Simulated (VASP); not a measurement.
# CsLiCr2Te2S3 (P3m1) in VASP: notebook

CsLiCr2Te2S3 is run at these levels: r2SCAN, PBE+D3(BJ); tasks: single point.

Program: VASP 6.6.1. These are calculated values, not measurements. Logs are shortened: lines on timing, memory, paths and dates and some standing lists are left out, and cuts for length are marked.

**1. The cell of the first run**

The structure is trigonal, space group P3m1 (No. 156). Conventional cell: a = 3.598 Å, b = 3.598 Å, c = 18.695 Å, α = 90.00°, β = 90.00°, γ = 120.00°. Within 4.5 Å of Cs (site symmetry 3m) lie 3 S at 3.36 Å and 6 Cs at 3.60 Å and 3 Te at 3.79 Å and 3 Cr at 4.43 Å. Within 3.6 Å of Li (site symmetry 3m) lie 6 S at 2.64 to 2.65 Å and 6 Cr at 3.55 to 3.59 Å and 6 Li at 3.60 Å. Within 3.2 Å of Cr (site symmetry 3m) lie 3 S at 2.42 Å and 3 Te at 2.74 Å. Within 3.2 Å of Cr (site symmetry 3m) lie 6 S at 2.44 to 2.45 Å. Within 4.7 Å of Te (site symmetry 3m) lie 9 Te at 3.60 to 4.52 Å and 3 Cs at 3.79 Å. Within 3.7 Å of Te (site symmetry 3m) lie 3 Cr at 2.74 Å and 6 Te at 3.60 Å and 3 S at 3.68 Å. Within 3.4 Å of S (site symmetry 3m) lie 3 Cr at 2.45 Å and 3 Li at 2.64 Å and 3 S at 3.31 Å. Within 3.2 Å of S (site symmetry 3m) lie 3 Cr at 2.42 Å and 3 Li at 2.65 Å.

**2. Single point, r2SCAN, collinear spin, ferromagnetic start**

Contents of POSCAR:

```
CsLiCr2Te2S3
1.0
    3.5984684843      0.0000000000      0.0000000000
   -1.7992342422      3.1163651222      0.0000000000
    0.0000000000      0.0000000000     18.6949413718
Cs Li Cr Te S
1 1 2 2 3
Direct
    0.0000000000      0.0000000000      0.3797234278
    0.6666666667      0.3333333333      0.0133585479
    0.0000000000      0.0000000000      0.8591427898
    0.3333333333      0.6666666667      0.1702723672
    0.3333333333      0.6666666667      0.5490970310
    0.6666666667      0.3333333333      0.7635848547
    0.0000000000      0.0000000000      0.1007235896
    0.3333333333      0.6666666667      0.9257673626
    0.6666666667      0.3333333333      0.2383400294
```

Contents of INCAR.step1:

```
SYSTEM = CsLiCr2Te2S3
ALGO = Normal ; EDIFF = 1E-4
ENCUT = 520 ; GGA = PE
ISMEAR = -1 ; ISPIN = 2
LASPH = .True. ; LCHARG = .False.
LMAXMIX = 4 ; LREAL = .False.
LWAVE = .True. ; MAGMOM = 0 0 3 3 0 0 0 0 0
NBANDS = 47 ; NELM = 150
PREC = Accurate ; SIGMA = 0.05
```

Contents of INCAR.step2:

```
SYSTEM = CsLiCr2Te2S3
ALGO = Normal ; EDIFF = 1E-6
ENCUT = 520 ; ISIF = 2
ISMEAR = -1 ; ISPIN = 2
ISTART = 1 ; LASPH = .True.
LCHARG = .True. ; LELF = .True.
LMAXMIX = 4 ; LMIXTAU = .True.
LORBIT = 11 ; LREAL = .False.
LVHAR = .True. ; LWAVE = .False.
MAGMOM = 0 0 3 3 0 0 0 0 0 ; METAGGA = R2SCAN
NBANDS = 47 ; NELM = 150
PREC = Accurate ; SIGMA = 0.05
```

Contents of KPOINTS:

```
k-points
0
Gamma
  6 6 1
  0 0 0
```

Potentials or basis: VASP PAW PBE potentials, release 64 (Cs_sv, Li_sv, Cr_pv, Te, S).

Run with:

```
cat potpaw_PBE.64/Cs_sv/POTCAR potpaw_PBE.64/Li_sv/POTCAR potpaw_PBE.64/Cr_pv/POTCAR potpaw_PBE.64/Te/POTCAR potpaw_PBE.64/S/POTCAR > POTCAR
cp INCAR.step1 INCAR
mpirun -np 1 vasp_std > vasp.out
cp INCAR.step2 INCAR
mpirun -np 1 vasp_std > vasp.out
```

OUTCAR:

```text
SYSTEM = CsLiCr2Te2S3
   EDIFF = 1E-6
   ENCUT = 520
   ISIF = 2
   ISMEAR = -1
   ISPIN = 2
   ISTART = 1
   LASPH = .True.
   LORBIT = 11
   LREAL = .False.
   METAGGA = R2SCAN
   NELM = 150
   PREC = Accurate

 ion  position               nearest neighbor table
   1  0.000  0.000  0.380-
   2  0.667  0.333  0.013-   7 2.64   7 2.64   7 2.64   8 2.65   8 2.65   8 2.65
   3  0.000  0.000  0.859-   8 2.42   8 2.42   8 2.42   6 2.74   6 2.74   6 2.74
   4  0.333  0.667  0.170-   9 2.44   9 2.44   9 2.44   7 2.45   7 2.45   7 2.45
   5  0.333  0.667  0.549-
   6  0.667  0.333  0.764-   3 2.74   3 2.74   3 2.74
   7  0.000  0.000  0.101-   4 2.45   4 2.45   4 2.45   2 2.64   2 2.64   2 2.64
   8  0.333  0.667  0.926-   3 2.42   3 2.42   3 2.42   2 2.65   2 2.65   2 2.65
   9  0.667  0.333  0.238-   4 2.44   4 2.44   4 2.44

  LATTYP: Found a hexagonal cell.
 ALAT       =     3.5984684843
 C/A-ratio  =     5.1952494383

  Lattice vectors:

 A1 = (   3.5984684843,   0.0000000000,   0.0000000000)
 A2 = (  -1.7992342422,   3.1163651222,   0.0000000000)
 A3 = (   0.0000000000,   0.0000000000,  18.6949413718)

Analysis of symmetry for initial positions (statically):
=====================================================================
 Subroutine PRICEL returns:
 Original cell was already a primitive cell.

 Routine SETGRP: Setting up the symmetry group for a
 hexagonal supercell.

 Subroutine GETGRP returns: Found  6 space group operations
 (whereof  6 operations were pure point group operations)
 out of a pool of 24 trial point group operations.

The static configuration has the point symmetry C_3v.

Analysis of symmetry for dynamics (positions and initial velocities):
=====================================================================
 Subroutine PRICEL returns:
 Original cell was already a primitive cell.

 Routine SETGRP: Setting up the symmetry group for a
 hexagonal supercell.

 Subroutine GETGRP returns: Found  6 space group operations
 (whereof  6 operations were pure point group operations)
 out of a pool of 24 trial point group operations.

The dynamic configuration has the point symmetry C_3v.

Analysis of structural, dynamic, and magnetic symmetry:
=====================================================================
 Subroutine PRICEL returns:
 Original cell was already a primitive cell.

 Routine SETGRP: Setting up the symmetry group for a
 hexagonal supercell.

 Subroutine GETGRP returns: Found  6 space group operations
 (whereof  6 operations were pure point group operations)
 out of a pool of 24 trial point group operations.

The overall configuration has the point symmetry C_3v.

 Subroutine INISYM returns: Found  6 space group operations
 (whereof  6 operations are pure point group operations),
 and found     1 'primitive' translations

----------------------------------------------------------------------------------------

                                     Primitive cell

  volume of cell :     209.6477

  direct lattice vectors                    reciprocal lattice vectors
     3.598468484  0.000000000  0.000000000     0.277896001  0.160443331  0.000000000
    -1.799234242  3.116365122  0.000000000     0.000000000  0.320886661  0.000000000
     0.000000000  0.000000000 18.694941372     0.000000000  0.000000000  0.053490406

  length of vectors
     3.598468484  3.598468484 18.694941372     0.320886661  0.320886661  0.053490406

  position of ions in fractional coordinates (direct lattice)
     0.000000000  0.000000000  0.379723428
     0.666666667  0.333333333  0.013358548
     0.000000000  0.000000000  0.859142790
     0.333333333  0.666666667  0.170272367
     0.333333333  0.666666667  0.549097031
     0.666666667  0.333333333  0.763584855
     0.000000000  0.000000000  0.100723590
     0.333333333  0.666666667  0.925767363
     0.666666667  0.333333333  0.238340029

  ion indices of the primitive-cell ions
   primitive index   ion index
                 1           1
                 2           2
                 3           3
                 4           4
                 5           5
                 6           6
                 7           7
                 8           8
                 9           9

----------------------------------------------------------------------------------------

 KPOINTS: k-points

Automatic generation of k-mesh.
 Grid dimensions read from file:
 generate k-points for:    6    6    1

 Generating k-lattice:

  Cartesian coordinates                     Fractional coordinates (reciprocal lattice)
     0.046316000  0.026740555  0.000000000     0.166666667  0.000000000  0.000000000
     0.000000000  0.053481110  0.000000000     0.000000000  0.166666667  0.000000000
     0.000000000  0.000000000  0.053490406     0.000000000  0.000000000  1.000000000

  Length of vectors
     0.053481110  0.053481110  0.053490406

  Shift w.r.t. Gamma in fractional coordinates (k-lattice)
     0.000000000  0.000000000  0.000000000

 Subroutine IBZKPT returns following result:
 ===========================================

 Found      7 irreducible k-points:

 Following reciprocal coordinates:
            Coordinates               Weight
  0.000000  0.000000  0.000000      1.000000
  0.166667 -0.000000  0.000000      6.000000
  0.333333  0.000000  0.000000      6.000000
  0.500000  0.000000  0.000000      3.000000
  0.166667  0.166667  0.000000      6.000000
  0.333333  0.166667  0.000000     12.000000
  0.333333  0.333333  0.000000      2.000000
   k-points           NKPTS =      7   k-points in BZ     NKDIM =      7   number of bands    NBANDS=     47
   number of dos      NEDOS =    301   number of ions     NIONS =      9
   total plane-waves  NPLWV = 109760
   dimension x,y,z NGX =    28 NGY =   28 NGZ =  140
   dimension x,y,z NGXF=    56 NGYF=   56 NGZF=  280
   ions per type =               1   1   2   2   3
   NGX,Y,Z   is equivalent  to a cutoff of  12.94, 12.94, 12.45 a.u.
   NGXF,Y,Z  is equivalent  to a cutoff of  25.87, 25.87, 24.90 a.u.
 SYSTEM =  CsLiCr2Te2S3
   PREC   = accura    normal or accurate (medium, high low for compatibility)
   ISTART =      1    job   : 0-new  1-cont  2-samecut
   ICHARG =      0    charge: 1-file 2-atom 10-const
   ISPIN  =      2    spin polarized calculation?
   LNONCOLLINEAR =      F non collinear calculations
   LSORBIT =      F    spin-orbit coupling
   LASPH  =      T    aspherical Exc in radial PAW
   ENCUT  =  520.0 eV  38.22 Ry    6.18 a.u.   6.69  6.69 34.76*2*pi/ulx,y,z
   NELM   =    150;   NELMIN=  2; NELMDL=  0     # of ELM steps
   EDIFF  = 0.1E-05   stopping-criterion for ELM
   LREAL  =      F    real-space projection
   EDIFFG = 0.1E-04   stopping-criterion for IOM
   NSW    =      0    number of steps for IOM
   IBRION =     -1    ionic relax: 0-MD 1-quasi-New 2-CG
   NFREE  =      0    steps in history (QN), initial steepest desc. (CG)
   ISIF   =      2    stress and relaxation
   ISYM   =      2    0-nonsym 1-usesym 2-fastsym
   POTIM  = 0.5000    time-step for ionic-motion
   TEBEG  =    0.0;   TEEND  =   0.0 temperature during run
   PSTRESS=    0.0 pullay stress
   NELECT =      66.0000    total number of electrons
   NUPDOWN=      -1.0000    fix difference up-down
   EMIN   =  10.00;   EMAX   =-10.00  energy-range for DOS
   EFERMI =   0.00;   METHOD = LEGACY
   ISMEAR =    -1;   SIGMA  =   0.05  broadening in eV -4-tet -1-fermi 0-gaus
   EFERMI_NEDOS =   21; number of points for ismear=-14 and -15
   IALGO  =     38    algorithm
   IMIX   =      4    mixing-type and parameters
     AMIX     =   0.40;   BMIX     =  1.00
     AMIX_MAG =   1.60;   BMIX_MAG =  1.00
  volume/ion in A,a.u.               =      23.29       157.20
  Fermi-wavevector in a.u.,A,eV,Ry     =   1.113677  2.104545 16.874999  1.240277
  Thomas-Fermi vector in A             =   2.250265
   LORBIT       =     11    0 simple, 1 ext, 2 COOP (PROOUT), +10 PAW based schemes
   METAGGA = R2SCAN    functional components
   LHFCALC =     F    Hartree Fock is set to
   AEXX    =    0.0000 exact exchange contribution
   IVDW    =     0    specifies the selected vdW correction
   LEPSILON=     F    determine dielectric tensor
   LRPA    =     F    only Hartree local field effects (RPA)
 spin polarized calculation
  energy-cutoff  :      520.00
  volume of cell :      209.65
 maximum number of plane-waves:      5685
 NGX is ok and might be reduce to    28

 number of electron      66.0000003 magnetization       5.9364785

 Free energy of the ion-electron system (eV)
  ---------------------------------------------------
  ext. energy  EPLUGINS =         0.00000000
  ---------------------------------------------------
  free energy    TOTEN  =      -140.27670326 eV

  energy without entropy =     -140.25633571  energy(sigma->0) =     -140.26651949

 E-fermi :   5.1115     XC(G=0): -10.0145

 val. band max:        5.0735834346   @ k =   0.1667  -0.0000   0.0000
 cond. band min:       5.1528604782   @ k =   0.1667  -0.0000   0.0000
 fundamental gap:      0.0792770437
 Fermi energy:         5.1114587457

 spin component 1

 k-point     1 :       0.0000    0.0000    0.0000
  band No.  band energies     occupation
      1     -42.6915      1.00000
      2     -41.4554      1.00000
      3     -41.4395      1.00000
      4     -41.4395      1.00000
      5     -40.9521      1.00000
      6     -40.9518      1.00000
[... 37 lines left out ...]
     44       8.0558      0.00000
     45       9.5929      0.00000
[... 246 lines left out ...]
      4     -41.4521      1.00000
      5     -40.9655      1.00000
      6     -40.9645      1.00000
[... 37 lines left out ...]
     44       8.7156      0.00000
     45       8.8218      0.00000
 Fermi energy:         5.1114587457

 spin component 2

 k-point     1 :       0.0000    0.0000    0.0000
  band No.  band energies     occupation
      1     -42.6935      1.00000
      2     -37.5291      1.00000
      3     -37.5290      1.00000
      4     -37.5120      1.00000
      5     -37.0269      1.00000
      6     -36.9333      1.00000
[... 37 lines left out ...]
     44       9.6536      0.00000
     45       9.9635      0.00000
[... 246 lines left out ...]
      4     -37.5073      1.00000
      5     -37.0216      1.00000
      6     -36.9514      1.00000
[... 37 lines left out ...]
     44      10.0600      0.00000
     45      10.3227      0.00000
 [bands above 45 left out]

------------------------ aborting loop because EDIFF is reached ----------------------------------------

  FORCE on cell =-STRESS in cart. coord.  units (eV):
  Direction    XX          YY          ZZ          XY          YZ          ZX
  --------------------------------------------------------------------------------------
  -------------------------------------------------------------------------------------
  Total        0.0329668      0.0329668     -0.0404626     -0.0000000     -0.0000000      0.0000000
  in kB        0.2519403      0.2519403     -0.3092247     -0.0000000     -0.0000000      0.0000000
  external PRESSURE =       0.0648853 kB  Pullay stress =       0.0000000 kB

 VOLUME and BASIS-vectors are now :
 -----------------------------------------------------------------------------
  energy-cutoff  :      520.00
  volume of cell :      209.65
      direct lattice vectors                 reciprocal lattice vectors
     3.598468484  0.000000000  0.000000000     0.277896001  0.160443331  0.000000000
    -1.799234242  3.116365122  0.000000000     0.000000000  0.320886661  0.000000000
     0.000000000  0.000000000 18.694941372     0.000000000  0.000000000  0.053490406

 POSITION                                       TOTAL-FORCE (eV/Angst)
 -----------------------------------------------------------------------------------
      0.00000      0.00000      7.09891        -0.000000      0.000000      0.010597
      1.79923      1.03879      0.24974         0.000000     -0.000000     -0.027503
      0.00000      0.00000     16.06162         0.000000      0.000000      0.017484
     -0.00000      2.07758      3.18323        -0.000000      0.000000      0.009151
     -0.00000      2.07758     10.26534        -0.000000      0.000000      0.017333
      1.79923      1.03879     14.27517        -0.000000      0.000000     -0.012254
      0.00000      0.00000      1.88302        -0.000000      0.000000     -0.020960
     -0.00000      2.07758     17.30717        -0.000000      0.000000      0.023028
      1.79923      1.03879      4.45575        -0.000000     -0.000000     -0.016875
 -----------------------------------------------------------------------------------
    total drift:                               -0.000003      0.000001     -0.019957

  FREE ENERGIE OF THE ION-ELECTRON SYSTEM (eV)
  ---------------------------------------------------
  free  energy   TOTEN  =      -140.2767032617 eV

  energy  without entropy=     -140.2563357121  energy(sigma->0) =     -140.26651949

 total charge

# of ion       s       p       d       tot
------------------------------------------
    1        1.858   4.709   0.077   6.644
    2        2.005   0.011   0.000   2.016
    3        0.386   6.245   4.066  10.697
    4        0.395   6.258   3.993  10.646
    5        1.417   1.834   0.017   3.268
    6        1.400   1.988   0.036   3.424
    7        1.313   2.468   0.000   3.781
    8        1.313   2.464   0.000   3.777
    9        1.316   2.464   0.000   3.780
--------------------------------------------------
tot         11.403  28.441   8.190  48.034

 magnetization (x)

# of ion       s       p       d       tot
------------------------------------------
    1        0.001  -0.002   0.000  -0.001
    2        0.000  -0.000   0.000  -0.000
    3        0.063   0.039   2.987   3.090
    4        0.067   0.041   2.933   3.041
    5        0.001   0.004   0.000   0.005
    6       -0.006  -0.163   0.003  -0.166
    7       -0.004  -0.073   0.000  -0.077
    8       -0.004  -0.079   0.000  -0.084
    9       -0.005  -0.081   0.000  -0.086
--------------------------------------------------
tot          0.112  -0.314   5.924   5.722
```

Wall time 16 min (1 thread of Intel Xeon Platinum 8259CL at 2.50GHz (Skylake/Cascade Lake), shared host); peak memory 0.53 GiB.

Results:

| Property | Result |
| --- | --- |
| Free energy | -140.2767 eV |
| Largest force | 0.028 eV/Å |
| Net moment | 5.94 μB per cell |
| Site moments | Cs -0.00; Li -0.00; Cr +3.09, +3.04; Te +0.01, -0.17; S -0.08, -0.09 (each value once) μB |
| Valence electrons inside the program's atomic spheres | Cs 6.64; Li 2.02; Cr 10.70, 10.65; Te 3.27, 3.42; S 3.78 |

Forces in eV/Å, atoms in the order of the input:
```
Cs   0.000  0.000  0.011
Li   0.000  0.000 -0.028
Cr   0.000  0.000  0.017
Cr   0.000  0.000  0.009
Te   0.000  0.000  0.017
Te   0.000  0.000 -0.012
S    0.000  0.000 -0.021
S    0.000  0.000  0.023
S    0.000  0.000 -0.017
```

Caveat: the cutoff is under 1.25 times the usual one of these potentials, so pressure, stress and relaxed cells hold a basis-set (Pulay) error; the PAW data sets were made with another functional, which shifts forces and pressure a little; spin-orbit coupling is left out, which moves the levels of the heavy elements; the run started ferromagnetic, and an antiferromagnetic order may lie lower in energy. With open d or f shells a metallic result of r2SCAN can be an artefact of self-interaction; +U or a hybrid may open a gap.

[end of part 1 of 2]
